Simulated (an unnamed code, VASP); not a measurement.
**One calculation of SiRu, two programs**

```
Si Ru
1.0
     2.93153    0.00000    0.00000
    -1.46577    2.53878    0.00000
     0.00000    0.00000    3.61640
Si Ru
1 1
Direct
  0.66667 0.33333 0.50000
  0.33333 0.66667 0.00000
```

Alike in both runs: functional PBE; k mesh 24 × 24 × 16; occupations gaussian, width 0.1 eV; no spin polarisation.

The unnamed code relaxed the structure, and its values are those at the end. VASP's run is a single point on that final structure, the one shown.

|  | VASP | unnamed code |
| --- | --- | --- |
| version | VASP 6.6.1 | unnamed code |
| potentials or method | VASP PAW PBE potentials, release 64 (Si, Ru_pv), cutoff 500 eV | scalar-relativistic, plane waves, PAW |
| valence electrons in the cell | 18 | 20 |

```csv
,VASP,unnamed code,unnamed code less VASP
gap on the k mesh at the Fermi level (eV),none,none,-
pressure (GPa),0.0,0.0,0.00
```

A gap of «none» marks a metal or a gap that the smearing closes. The functional is the same, so the differences come from potentials, cutoffs and numerics. VASP's potentials hold 18 valence electrons a cell and the unnamed code's 20, so a difference there can come from the potentials and not from the codes.

Run times:

|  | unnamed code | VASP |
| --- | --- | --- |
| wall time | 217 s | not given |
| run on | 1 thread | 1 core |
| processor | Arm Neoverse N1 | Intel Xeon 8259CL |
| launch command | `dft run input.yaml --threads 1 --pin off --max-ram 2560MiB --backend cpu --events-out ev --progress --plain --runs-dir out` | `mpirun -np 1 vasp_std > vasp.out` |

Each run was timed once on a shared host, so it is rough. The unnamed code's time covers its whole relaxation, of 5 steps. The unnamed code was a development build.
